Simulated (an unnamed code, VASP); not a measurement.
## Two plane-wave programs on MgCdS4

File INCAR:

```
SYSTEM = MgCdS4
PREC = Accurate
ENCUT = 600
EDIFF = 1E-7
ISMEAR = 0
SIGMA = 0.1
LREAL = .False.
LASPH = .True.
NELM = 80
ALGO = Normal
ISIF = 3
LWAVE = .False.
LCHARG = .False.
GGA = PE
IBRION = 2
NSW = 90
EDIFFG = -0.04
```

File KPOINTS:

```
regular mesh
0
Gamma
  6 6 4
  0 0 0
```

The input POSCAR:

```
MgCdS4
1.0
    5.5562652400      0.0000000000      0.0000000000
   -2.7781326200      4.8118668500      0.0000000000
    0.0000000000      0.0000000000      5.0145089100
Mg Cd S
1 1 4
Direct
    0.0000000000      0.0000000000      0.0000000000
    0.0000000000      0.0000000000      0.5000000000
    0.3333333300      0.6666666700      0.7408911900
    0.3333333300      0.6666666700      0.2591088100
    0.6666666700      0.3333333300      0.2591088100
    0.6666666700      0.3333333300      0.7408911900
```

Input for the unnamed code:

```yaml
crystal:
  lattice:
    - [5.55626524, 0.0, 0.0]
    - [-2.77813262, 4.81186685, 0.0]
    - [0.0, 0.0, 5.01450891]
  atoms:
    - { symbol: Mg, position: [0.0, 0.0, 0.0] }
    - { symbol: Cd, position: [0.0, 0.0, 0.5] }
    - { symbol: S, position: [0.33333333, 0.66666667, 0.74089119] }
    - { symbol: S, position: [0.33333333, 0.66666667, 0.25910881] }
    - { symbol: S, position: [0.66666667, 0.33333333, 0.25910881] }
    - { symbol: S, position: [0.66666667, 0.33333333, 0.74089119] }
basis:
  ecutwfc: 420
kpoints:
  mp_grid: { grid: [6, 6, 4] }
hamiltonian:
  xc: pbe
scf:
  occupations: { method: gaussian, width: 0.1 }
  lower_state_search: "off"
output:
  forces: true
  stress: true
  eigenvalues: true
relax:
  adjacent_minimum: "off"
  f_tol: 0.04
  max_steps: 70
  cell: { stress_tol: 0.4 }
```

Alike in both runs: task relaxation of cell and atoms; functional PBE; k mesh 6 × 6 × 4; occupations gaussian, width 0.1 eV; no spin polarisation.

|  | VASP | unnamed code |
| --- | --- | --- |
| version | VASP 6.6.1 | unnamed code |
| potentials or method | VASP PAW PBE potentials, release 64 (Mg, Cd, S) | scalar-relativistic, plane waves, PAW |
| plane-wave cutoff (eV) | 600 | 420 |
| valence electrons in the cell | 38 | 54 |

VASP gave:

```
gap on the k mesh at the Fermi level, each at its own relaxed structure (eV)  : none
relaxed volume (Å³/atom)                                                      : 24.26
relaxed length of the cell vector where the two differ most in proportion (Å) : 5.579
```

**Question.** Which values does the unnamed code return?

**Answer.** gap on the k mesh at the Fermi level, each at its own relaxed structure (eV): none; relaxed volume (Å³/atom): 24.24; relaxed length of the cell vector where the two differ most in proportion (Å): 5.578.

A gap of «none» marks a metal or a gap that the smearing closes. VASP's potentials hold 38 valence electrons a cell and the unnamed code's 54, so a difference there can come from the potentials and not from the codes.

Cost of the runs:

- unnamed code: 107 s of wall time on 1 thread of an Intel Xeon at 2.5 GHz (Skylake/Cascade Lake), started by `dft run input.yaml --threads 1 --pin off --max-ram 2560MiB --backend cpu --events-out ev --progress --plain --runs-dir out`.

Each time is that of a single run on a shared host, so it is rough. The unnamed code's time covers its whole relaxation, of 9 steps. The unnamed code was a development build. These times show the scale of the cost.
